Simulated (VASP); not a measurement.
Here is a VASP 6.6.1 calculation.

File INCAR:

```
SYSTEM = SnS2
ALGO = Normal
DIPOL = 0.5 0.5 0.489
EDIFF = 1E-6
ENCUT = 400
GGA = PS
GGA_COMPAT = .FALSE.
IDIPOL = 3
ISIF = 2
ISMEAR = -1
LASPH = .TRUE.
LCHARG = .FALSE.
LDIPOL = .TRUE.
LREAL = .FALSE.
LWAVE = .FALSE.
NBANDS = 35
NELM = 120
NELMDL = -8
PREC = Accurate
SIGMA = 0.05
```

KPOINTS

```
k-points
0
G
  4 4 1
  0 0 0
```

Contents of POSCAR:

```
SnS2
1.0
    3.6390000000      0.0000000000      0.0000000000
   -1.8195000000      3.1514660000      0.0000000000
    0.0000000000      0.0000000000     22.2690000000
Sn S
2 4
Direct
    0.0000000000      0.0000000000      0.2694328439
    0.0000000000      0.0000000000      0.5329381652
    0.3333333333      0.6666666667      0.3353091742
    0.6666666667      0.3333333333      0.4670618348
    0.3333333333      0.6666666667      0.5988144955
    0.6666666667      0.3333333333      0.7305671561
```

Potentials or basis: VASP PAW PBE potentials, release 64 (Sn_d, S).

Launch:

```console
$ cat potpaw_PBE.64/Sn_d/POTCAR potpaw_PBE.64/S/POTCAR > POTCAR
$ mpirun -np 1 vasp_std > vasp.out
```

Task: Predict the band gap on the k mesh.

Result: Zero (bands 26 and 27 overlap by 0.95 eV).

Task: What does it give for the largest force?

Result: 0.362 eV/Å.

Forces on the atoms (eV/Å):
```
Sn   0.000  0.000 -0.184
Sn   0.000  0.000  0.062
S    0.000  0.000  0.157
S    0.000  0.000 -0.136
S    0.000  0.000  0.362
S    0.000  0.000 -0.261
```

Caveat: the k points lie up to 0.50 Å⁻¹ apart, too coarse for converged energies and pressures of a metal; the PAW data sets were made with another functional, which shifts forces and pressure a little; spin-orbit coupling is left out, which moves the levels of the heavy elements.

The PBEsol single point behind this (6 atoms in its input) took 76 s (wall time) on one MPI rank of Intel Xeon (Emerald Rapids). The host was shared with other jobs, which can slow a run.
